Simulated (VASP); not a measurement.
# Al16O in VASP: a series of runs

Runs on Al16O. Level: PBE. Tasks: single point.

Program: VASP 6.6.1. These are calculated values, not measurements. Logs are shortened: lines on timing, memory, paths and dates and some standing lists are left out, and cuts for length are marked.

## 1. The cell of the first run

The cell holds a slab with vacuum, 17 atoms: a = 5.714 Å, b = 8.080 Å, c = 19.743 Å, α = 90.00°, β = 90.00°, γ = 90.00°.

## 2. Single point, PBE

The input, INCAR:

```
SYSTEM = Al16O
  PREC = Accurate
  ENCUT = 520
  EDIFF = 1E-7
  ISMEAR = 0
  SIGMA = 0.1
  LREAL = Auto
  LASPH = .True.
  NELM = 80
  ALGO = Normal
  ISIF = 2
  LWAVE = .False.
  LCHARG = .False.
  LDIPOL = .True.
  IDIPOL = 3
  DIPOL = 0.5 0.5 0.320
  GGA = PE
  NBANDS = 41
```

The input, KPOINTS:

```
Automatic mesh
0
Gamma
  5 4 1
  0 0 0
```

The input, POSCAR:

```
Al16O
1.0
    5.7135165838      0.0000000000      0.0000000000
    0.0000000000      8.0801326416      0.0000000000
    0.0000000000      0.0000000000     19.7432786844
Al O
16 1
Direct
    0.2500000000      0.2500000000      0.2026005946
    0.2500000000      0.7500000000      0.2026005946
    0.7500000000      0.2500000000      0.2026005946
    0.7500000000      0.7500000000      0.2026005946
    0.0000000000      0.0000000000      0.2749482107
    0.0000000000      0.5000000000      0.2749482107
    0.5000000000      0.0000000000      0.2749482107
    0.5000000000      0.5000000000      0.2749482107
    0.2500000000      0.2500000000      0.3495466410
    0.2500000000      0.7500000000      0.3495466410
    0.7500000000      0.2500000000      0.3495466410
    0.7500000000      0.7500000000      0.3495466410
    0.0000000000      0.0000000000      0.4175232906
    0.0000000000      0.5000000000      0.4175232906
    0.5000000000      0.0000000000      0.4175232906
    0.5000000000      0.5000000000      0.4175232906
    0.2500000000      0.0625000000      0.4630297042
```

Potentials or basis: VASP PAW PBE potentials, release 64 (Al, O).

The run is started by

```console
cat potpaw_PBE.64/Al/POTCAR potpaw_PBE.64/O/POTCAR > POTCAR
mpirun -np 1 vasp_std > vasp.out
```

OUTCAR:

```text
SYSTEM = Al16O
   PREC = Accurate
   ENCUT = 520
   EDIFF = 1E-7
   ISMEAR = 0
   LREAL = Auto
   LASPH = .True.
   NELM = 80
   ISIF = 2
   GGA = PE

 ion  position               nearest neighbor table
   1  0.250  0.250  0.203-   3 2.86   3 2.86   6 2.86   7 2.86   8 2.86   5 2.86   9 2.90
   2  0.250  0.750  0.203-   4 2.86   4 2.86   6 2.86   7 2.86   8 2.86   5 2.86  10 2.90
   3  0.750  0.250  0.203-   1 2.86   1 2.86   6 2.86   7 2.86   8 2.86   5 2.86  11 2.90
   4  0.750  0.750  0.203-   2 2.86   2 2.86   6 2.86   7 2.86   8 2.86   5 2.86  12 2.90
   5  0.000  0.000  0.275-  13 2.81   7 2.86   7 2.86   4 2.86   1 2.86   2 2.86   3 2.86  11 2.88
                            12 2.88   9 2.88  10 2.88
   6  0.000  0.500  0.275-  14 2.81   8 2.86   8 2.86   4 2.86   1 2.86   2 2.86   3 2.86  11 2.88
                            12 2.88   9 2.88  10 2.88
   7  0.500  0.000  0.275-  15 2.81   5 2.86   5 2.86   4 2.86   1 2.86   2 2.86   3 2.86  11 2.88
                            12 2.88   9 2.88  10 2.88
   8  0.500  0.500  0.275-  16 2.81   6 2.86   6 2.86   4 2.86   1 2.86   2 2.86   3 2.86  11 2.88
                            12 2.88   9 2.88  10 2.88
   9  0.250  0.250  0.350-  13 2.81  14 2.81  15 2.81  16 2.81  11 2.86  11 2.86   7 2.88   8 2.88
                             5 2.88   6 2.88   1 2.90
  10  0.250  0.750  0.350-  13 2.81  14 2.81  15 2.81  16 2.81  12 2.86  12 2.86   7 2.88   8 2.88
                             5 2.88   6 2.88   2 2.90
  11  0.750  0.250  0.350-  13 2.81  14 2.81  15 2.81  16 2.81   9 2.86   9 2.86   7 2.88   8 2.88
[... 5 lines left out ...]
  14  0.000  0.500  0.418-   9 2.81  10 2.81  11 2.81  12 2.81   6 2.81  16 2.86  16 2.86
  15  0.500  0.000  0.418-  17 1.76  10 2.81  11 2.81  12 2.81   9 2.81   7 2.81  13 2.86  13 2.86

  16  0.500  0.500  0.418-   9 2.81  10 2.81  11 2.81  12 2.81   8 2.81  14 2.86  14 2.86
  17  0.250  0.062  0.463-  13 1.76  15 1.76

  LATTYP: Found a simple orthorhombic cell.
 ALAT       =     5.7135165838
 B/A-ratio  =     1.4142135624
 C/A-ratio  =     3.4555388778

  Lattice vectors:

 A1 = (   5.7135165838,   0.0000000000,   0.0000000000)
 A2 = (   0.0000000000,   8.0801326416,   0.0000000000)
 A3 = (   0.0000000000,   0.0000000000,  19.7432786844)

Analysis of symmetry for initial positions (statically):
=====================================================================
 Subroutine PRICEL returns:
 Original cell was already a primitive cell.

 Routine SETGRP: Setting up the symmetry group for a
 simple orthorhombic supercell.

 Subroutine GETGRP returns: Found  2 space group operations
 (whereof  1 operations were pure point group operations)
 out of a pool of  8 trial point group operations.

The static configuration has the point symmetry C_1 .
 The point group associated with its full space group is C_1h.

Analysis of symmetry for dynamics (positions and initial velocities):
=====================================================================
 Subroutine PRICEL returns:
 Original cell was already a primitive cell.

 Routine SETGRP: Setting up the symmetry group for a
 simple orthorhombic supercell.

 Subroutine GETGRP returns: Found  2 space group operations
 (whereof  1 operations were pure point group operations)
 out of a pool of  8 trial point group operations.

The dynamic configuration has the point symmetry C_1 .
 The point group associated with its full space group is C_1h.

 Subroutine INISYM returns: Found  2 space group operations
 (whereof  1 operations are pure point group operations),
 and found     1 'primitive' translations

----------------------------------------------------------------------------------------

                                     Primitive cell

  volume of cell :     911.4676

  direct lattice vectors                    reciprocal lattice vectors
     5.713516584  0.000000000  0.000000000     0.175023558  0.000000000  0.000000000
     0.000000000  8.080132642  0.000000000     0.000000000  0.123760345  0.000000000
     0.000000000  0.000000000 19.743278684     0.000000000  0.000000000  0.050650149

  length of vectors
     5.713516584  8.080132642 19.743278684     0.175023558  0.123760345  0.050650149

  position of ions in fractional coordinates (direct lattice)
     0.250000000  0.250000000  0.202600595
     0.250000000  0.750000000  0.202600595
     0.750000000  0.250000000  0.202600595
     0.750000000  0.750000000  0.202600595
     0.000000000  0.000000000  0.274948211
     0.000000000  0.500000000  0.274948211
[... 45 lines left out ...]
     0.000000000  0.000000000  0.050650149     0.000000000  0.000000000  1.000000000

  Length of vectors
     0.035004712  0.030940086  0.050650149

  Shift w.r.t. Gamma in fractional coordinates (k-lattice)
     0.000000000  0.000000000  0.000000000

 Subroutine IBZKPT returns following result:
 ===========================================

 Found      9 irreducible k-points:

 Following reciprocal coordinates:
            Coordinates               Weight
  0.000000  0.000000  0.000000      1.000000
  0.200000  0.000000  0.000000      2.000000
  0.400000  0.000000  0.000000      2.000000
  0.000000  0.250000  0.000000      2.000000
  0.200000  0.250000  0.000000      4.000000
  0.400000  0.250000  0.000000      4.000000
  0.000000  0.500000  0.000000      1.000000
  0.200000  0.500000  0.000000      2.000000
  0.400000  0.500000  0.000000      2.000000
   k-points           NKPTS =      9   k-points in BZ     NKDIM =      9   number of bands    NBANDS=     41
   number of dos      NEDOS =    301   number of ions     NIONS =     17
   total plane-waves  NPLWV = 378000
   dimension x,y,z NGX =    42 NGY =   60 NGZ =  150
   dimension x,y,z NGXF=    84 NGYF=  120 NGZF=  300
   ions per type =              16   1
   NGX,Y,Z   is equivalent  to a cutoff of  12.22, 12.34, 12.63 a.u.
   NGXF,Y,Z  is equivalent  to a cutoff of  24.44, 24.69, 25.26 a.u.
 SYSTEM =  Al16O
   PREC   = accura    normal or accurate (medium, high low for compatibility)
   ISTART =      0    job   : 0-new  1-cont  2-samecut
   ICHARG =      2    charge: 1-file 2-atom 10-const
   ISPIN  =      1    spin polarized calculation?
   LNONCOLLINEAR =      F non collinear calculations
   LSORBIT =      F    spin-orbit coupling
   LASPH  =      T    aspherical Exc in radial PAW
   ENCUT  =  520.0 eV  38.22 Ry    6.18 a.u.  10.62 15.02 36.71*2*pi/ulx,y,z
   NELM   =     80;   NELMIN=  2; NELMDL= -5     # of ELM steps
   EDIFF  = 0.1E-06   stopping-criterion for ELM
   LREAL  =      T    real-space projection
   EDIFFG = 0.1E-05   stopping-criterion for IOM
   NSW    =      0    number of steps for IOM
   IBRION =     -1    ionic relax: 0-MD 1-quasi-New 2-CG
   NFREE  =      0    steps in history (QN), initial steepest desc. (CG)
   ISIF   =      2    stress and relaxation
   ISYM   =      2    0-nonsym 1-usesym 2-fastsym
   POTIM  = 0.5000    time-step for ionic-motion
   TEBEG  =    0.0;   TEEND  =   0.0 temperature during run
   PSTRESS=    0.0 pullay stress
   NELECT =      54.0000    total number of electrons
   NUPDOWN=      -1.0000    fix difference up-down
   EMIN   =  10.00;   EMAX   =-10.00  energy-range for DOS
   EFERMI =   0.00;   METHOD = LEGACY
   ISMEAR =     0;   SIGMA  =   0.10  broadening in eV -4-tet -1-fermi 0-gaus
   EFERMI_NEDOS =   21; number of points for ismear=-14 and -15
   IALGO  =     38    algorithm
   IMIX   =      4    mixing-type and parameters
     AMIX     =   0.40;   BMIX     =  1.00
     AMIX_MAG =   1.60;   BMIX_MAG =  1.00
  volume/ion in A,a.u.               =      53.62       361.82
  Fermi-wavevector in a.u.,A,eV,Ry     =   0.638203  1.206029  5.541699  0.407303
  Thomas-Fermi vector in A             =   1.703466
   LORBIT       =      0    0 simple, 1 ext, 2 COOP (PROOUT), +10 PAW based schemes
   GGA     = PE    functional components
   LHFCALC =     F    Hartree Fock is set to
   AEXX    =    0.0000 exact exchange contribution
   IVDW    =     0    specifies the selected vdW correction
   LEPSILON=     F    determine dielectric tensor
   LRPA    =     F    only Hartree local field effects (RPA)
 non-spin polarized calculation
 Gauss-broadening in eV      SIGMA  =   0.10
  energy-cutoff  :      520.00
  volume of cell :      911.47
 maximum number of plane-waves:     24626
   NGX = 21   NGY = 31   NGZ = 73

 dipolmoment           0.000000      0.000000     -0.095334 electrons x Angstroem

 number of electron      54.0000000 magnetization

 dipolmoment           0.000000      0.000000      0.070038 electrons x Angstroem

 Free energy of the ion-electron system (eV)
  ---------------------------------------------------
  ext. energy  EPLUGINS =         0.00000000
  ---------------------------------------------------
  free energy    TOTEN  =       -63.29718881 eV

  energy without entropy =      -63.26173112  energy(sigma->0) =      -63.27945996

 E-fermi :  -0.5455     XC(G=0):  -4.0404

 val. band max:       -0.5865992086   @ k =   0.0000   0.2500   0.0000
 cond. band min:      -0.5364421492   @ k =   0.4000   0.0000   0.0000
 fundamental gap:      0.0501570594
 Fermi energy:        -0.5454853187

 k-point     1 :       0.0000    0.0000    0.0000
  band No.  band energies     occupation
      1     -19.6122      2.00000
      2     -10.7510      2.00000
      3      -8.5920      2.00000
      4      -8.5517      2.00000
      5      -8.2343      2.00000
      6      -6.9242      2.00000
[... 367 lines left out ...]
     38       2.3194      0.00000
     39       2.4263      0.00000
 [bands above 39 left out]

------------------------ aborting loop because EDIFF is reached ----------------------------------------

 vacuum level on the upper side and lower side of the slab       (xc-potential included)         0.099        -0.189

  FORCE on cell =-STRESS in cart. coord.  units (eV):
  Direction    XX          YY          ZZ          XY          YZ          ZX
  --------------------------------------------------------------------------------------
  -------------------------------------------------------------------------------------
  Total      -12.5409748     -2.1329065     -1.2464526      0.0000000     -0.6653129      0.0000000
  in kB      -22.0445187     -3.7492218     -2.1910137      0.0000000     -1.1694867      0.0000000
  external PRESSURE =      -9.3282514 kB  Pullay stress =       0.0000000 kB

 VOLUME and BASIS-vectors are now :
 -----------------------------------------------------------------------------
  energy-cutoff  :      520.00
  volume of cell :      911.47
      direct lattice vectors                 reciprocal lattice vectors
     5.713516584  0.000000000  0.000000000     0.175023558  0.000000000  0.000000000
     0.000000000  8.080132642  0.000000000     0.000000000  0.123760345  0.000000000
     0.000000000  0.000000000 19.743278684     0.000000000  0.000000000  0.050650149

 POSITION                                       TOTAL-FORCE (eV/Angst)
 -----------------------------------------------------------------------------------
      1.42838      2.02003      4.00000         0.000000      0.034466      0.169663
      1.42838      6.06010      4.00000         0.000000     -0.043237      0.206525
      4.28514      2.02003      4.00000         0.000000     -0.016355      0.251276
      4.28514      6.06010      4.00000         0.000000     -0.052058      0.270419
      0.00000      0.00000      5.42838        -0.060214      0.101651     -0.111350
      0.00000      4.04007      5.42838        -0.001729      0.056110     -0.261134
[... 9 lines left out ...]
      2.85676      4.04007      8.24328        -0.026435      0.010581      0.000896
      1.42838      0.50501      9.14172         0.000000     -0.206819      0.011378
 -----------------------------------------------------------------------------------
    total drift:                                0.000000     -0.004040     -0.000396

  FREE ENERGIE OF THE ION-ELECTRON SYSTEM (eV)
  ---------------------------------------------------
  free  energy   TOTEN  =       -63.2971888083 eV

  energy  without entropy=      -63.2617311180  energy(sigma->0) =      -63.27945996

 vacuum level on the upper side and lower side of the slab         3.803         3.492
```

It took 18 min on 1 thread of Intel Xeon 8259CL, shared host; peak memory 0.83 GiB.

Results:

```yaml
Free_energy: -63.2972 eV
Largest_force: 0.803 eV/Å
Band_gap_on_the_k_mesh: zero (bands 27 and 28 overlap by 0.67 eV)
```

Forces on the atoms (eV/Å):
```
Al   0.000  0.034  0.170
Al   0.000 -0.043  0.207
Al   0.000 -0.016  0.251
Al   0.000 -0.052  0.270
Al  -0.060  0.102 -0.111
Al  -0.002  0.056 -0.261
Al   0.060  0.102 -0.111
Al   0.002  0.056 -0.261
Al   0.000  0.247 -0.209
Al   0.000 -0.209 -0.249
Al   0.000 -0.132  0.001
Al   0.000  0.044  0.125
Al  -0.799 -0.001  0.083
Al   0.026  0.011  0.001
Al   0.799 -0.001  0.083
Al  -0.026  0.011  0.001
O    0.000 -0.207  0.011
```

Levels at points of the mesh, in eV from the Fermi level:
| k point | band 25 | band 26 | band 27 | band 28 | band 29 | band 30 |
| --- | --- | --- | --- | --- | --- | --- |
| (0.00, 0.00, 0.00) | -0.71 | -0.61 | -0.57 | -0.50 | 0.26 | 0.42 |
| (0.00, 0.50, 0.00) | -0.93 | -0.87 | -0.75 | -0.52 | 0.23 | 0.26 |

## 3. Single point, PBE

The input, INCAR:

```
SYSTEM = Al16O
PREC = Accurate
ENCUT = 520
EDIFF = 1E-6
ISMEAR = 0
SIGMA = 0.1
LREAL = Auto
LASPH = .True.
NELM = 100
ALGO = Normal
ISIF = 2
LWAVE = .False.
LCHARG = .False.
LDIPOL = .True.
IDIPOL = 3
DIPOL = 0.5 0.5 0.319
GGA = PE
NBANDS = 41
```

KPOINTS is that of step 2.

POSCAR: that of step 2 with these lines changed.

```diff
@@ -24,2 +24,2 @@
     0.5000000000      0.5000000000      0.4175232906
-    0.2500000000      0.0625000000      0.4630297042
+    0.2500000000      0.1875000000      0.4368171871
```

Potentials or basis: VASP PAW PBE potentials, release 64 (Al, O).

The run is started by

```console
cat potpaw_PBE.64/Al/POTCAR potpaw_PBE.64/O/POTCAR > POTCAR
mpirun -np 1 vasp_std > vasp.out
```

It took 16 min on 1 thread of Intel Xeon 8259CL, shared host; peak memory 0.83 GiB.

The run converged. Its results:

| Property | Result |
| --- | --- |
| Free energy | -62.6362 eV |
| Largest force | 2.189 eV/Å |
| Band gap on the k mesh | zero (bands 27 and 28 overlap by 0.55 eV) |

Forces in eV/Å, atoms in the order of the input:
```
Al   0.000 -0.084  0.250
Al   0.000 -0.006  0.245
Al   0.000  0.036  0.134
Al   0.000 -0.067  0.197
Al   0.013  0.070 -0.062
Al  -0.084 -0.007 -0.152
Al  -0.013  0.070 -0.062
Al   0.084 -0.007 -0.152
Al   0.000  0.260 -0.596
Al   0.000  0.280  0.237
Al   0.000  0.043 -0.433
Al   0.000 -0.114 -0.148
Al   0.116  0.613  0.247
Al  -0.152  0.245  0.007
Al  -0.116  0.613  0.247
Al   0.152  0.245  0.007
O    0.000 -2.189  0.032
```

Levels at points of the mesh, in eV from the Fermi level:
| k point | band 24 | band 25 | band 26 | band 27 | band 28 | band 29 | band 30 | band 31 |
| --- | --- | --- | --- | --- | --- | --- | --- | --- |
| (0.00, 0.00, 0.00) | -1.17 | -0.82 | -0.62 | -0.45 | -0.14 | 0.15 | 0.48 | 0.93 |
| (0.00, 0.50, 0.00) | -0.90 | -0.84 | -0.67 | -0.58 | -0.29 | 0.30 | 0.32 | 0.63 |

The gap in the log of VASP goes by the Fermi energy; the results here count the filled bands.